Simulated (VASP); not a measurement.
Input of a VASP 6.6.1 run:

File INCAR:

```
  PREC = Accurate
  ENCUT = 500
  EDIFF = 1E-6
  ISMEAR = -1
  SIGMA = 0.02
  LREAL = False
  LASPH = True
  NELM = 120
  ALGO = Normal
  ISIF = 2
  LWAVE = False
  LCHARG = False
  GGA = PS
  NBANDS = 24
  GGA_COMPAT = False
```

Contents of KPOINTS:

```
Automatic mesh
0
Gamma
  6 6 4
```

The input POSCAR:

```
CsI
1.0
    5.2618670881      0.0000000000      0.0000000000
   -2.6309335440      4.5569105696      0.0000000000
    0.0000000000      0.0000000000      9.2774517805
Cs I
2 2
Direct
    0.0000000000      0.0000000000      0.0000000000
    0.0000000000      0.0000000000      0.5000000000
    0.3333333333      0.6666666667      0.2500000000
    0.6666666667      0.3333333333      0.7500000000
```

Potentials or basis: VASP PAW PBE potentials, release 64 (Cs_sv, I).

Run with:

```bash
$ cat potpaw_PBE.64/Cs_sv/POTCAR potpaw_PBE.64/I/POTCAR > POTCAR
$ mpirun -np 1 vasp_std > vasp.out
```

(1) Estimate the pressure.

(2) Estimate the band gap on the k mesh.

Results:

(1) 0.0 GPa.

(2) 3.86 eV.

Caveat: the PAW data sets were made with another functional, which shifts forces and pressure a little; spin-orbit coupling is left out, which moves the levels of the heavy elements.

Timing: the PBEsol single point behind this (4 atoms in its input) took 80 s (wall time) on one MPI rank of AMD EPYC 9R45 (Zen 5). The host was shared with other jobs, which can slow a run.
